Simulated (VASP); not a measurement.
Runs of VASP 6.6.1 on InPd. The structure is that of space group Pm-3m (No. 221), or close to it. The cells are those of the table. 

```csv
task,cell,cutoff (eV),gap on the mesh (eV),pressure (GPa)
relaxation of cell and atoms,"relaxed from a = 3.272 Å, 2 atoms",600,none,0.0
single point,"a = 3.232 Å, 2 atoms",520,none,2.2
relaxation of cell and atoms,"relaxed to 10 GPa from a = 3.248 Å, 2 atoms",600,none,10.0
relaxation of cell and atoms,"relaxed to 2 GPa from a = 3.248 Å, 2 atoms",600,none,2.0
single point,"a = 3.218 Å, 2 atoms",520,none,4.2
single point,"a = 3.181 Å, 2 atoms",520,none,(a)
relaxation of cell and atoms,"relaxed to 15 GPa from a = 3.248 Å, 2 atoms",600,none,15.0
relaxation of cell and atoms,"relaxed to 7 GPa from a = 3.248 Å, 2 atoms",600,none,7.0
single point,"a = 3.240 Å, 2 atoms",520,none,(b)
single point,"a = 3.199 Å, 2 atoms",520,none,7.2
single point,"a = 3.248 Å, 2 atoms",520,none,0.1
relaxation of cell and atoms,"relaxed to 1 GPa from a = 3.248 Å, 2 atoms",600,none,1.0
```

Alike in all rows: level PBEsol; potentials or basis VASP PAW PBE potentials, release 64 (In_d, Pd); no spin polarisation; k mesh 14 × 14 × 14; smearing fermi-dirac 0.1 eV.

Estimate the missing entries.

(a) 10.2; (b) 1.1.

Caveats: the PAW data sets were made with another functional, which shifts forces and pressure a little; spin-orbit coupling is left out, which moves the levels of the heavy elements; the cell is relaxed towards a set pressure, so the run minimises the enthalpy, not the energy (at least some runs); the cell stands under pressure (at least some runs).

A k mesh can miss the band edges, and the runs leave out spin-orbit coupling on In, Pd.

A gap of «none» marks levels without a gap at the run's occupations.

Wall time of the runs with 2 atoms in the input: PBEsol single point (6 runs), 14 to 19 s each; PBEsol cell relaxation (6 runs), 61 s to 2.5 min each. They ran on one MPI rank of Intel Xeon 6975P-C (Granite Rapids). Launch command: `mpirun -np 1 vasp_std > vasp.out`. The times give a sense of scale, and aren't a controlled comparison. The hosts were shared with other jobs.
